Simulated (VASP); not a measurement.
Here is a VASP 6.6.1 calculation.

Contents of INCAR:

```
SYSTEM = Ho3F2
ALGO     = Normal         ! electronic algorithm
EDIFF    = 1E-6           ! SCF threshold, eV
ENCUT    = 600            ! plane-wave cutoff, eV
GGA      = PE             ! functional
GGA_COMPAT= .FALSE.      
ISIF     = 2              ! what is computed and relaxed
ISMEAR   = 0              ! smearing method
LASPH    = .TRUE.         ! aspherical terms in the spheres
LCHARG   = .FALSE.        ! write CHGCAR
LMAXMIX  = 6              ! l up to which the mixer works
LREAL    = .FALSE.        ! projectors in reciprocal space
LWAVE    = .FALSE.        ! write WAVECAR
NBANDS   = 28             ! bands
NELM     = 200            ! most SCF steps
PREC     = Accurate       ! precision mode
SIGMA    = 0.1            ! smearing width, eV
```

KPOINTS

```
k-points
0
G
  4 4 4
  0 0 0
```

POSCAR

```
Ho3F2
1.0
    4.9395735760      0.0000000000      0.0000000000
    0.0000000000      4.5847004946      0.0000000000
    0.0000000000      0.0000000000      6.0331763656
Ho F
3 2
Direct
    0.0000000000      0.0000000000      0.5000000000
    0.5000000000      0.0000000000      0.0000000000
    0.0000000000      0.0000000000      0.0000000000
    0.5000000000      0.5000000000      0.5000000000
    0.5000000000      0.0000000000      0.5000000000
```

Potentials or basis: VASP PAW PBE potentials, release 64 (Ho_3, F), 4f in core.

Launch:

```console
$ cat potpaw_PBE.64/Ho_3/POTCAR potpaw_PBE.64/F/POTCAR > POTCAR
$ mpirun -np 1 vasp_std > vasp.out
```

**Question.** Estimate the pressure.

**Answer.** 0.5 GPa.

**Question.** Estimate the band gap on the k mesh.

**Answer.** Zero (an odd number of electrons rules out a gap without spin polarisation).

Stress tensor (GPa, compression positive):
```
 1.75  0.00  0.00
 0.00 -0.30  0.00
 0.00  0.00 -0.03
```

Caveat: spin-orbit coupling is left out, which moves the levels of the heavy elements; the 4f electrons are frozen in the core, so they carry no moment and show no levels; an odd number of electrons without spin polarisation forces a metal; a magnetic or distorted state may lie lower; the run has no spin polarisation. With open d or f shells a metallic result of PBE can be an artefact of self-interaction; +U or a hybrid may open a gap.

The PBE single point behind this (5 atoms in its input) took 58 s of wall time on one MPI rank of Intel Xeon 6975P-C (Granite Rapids). The host was shared with other jobs.
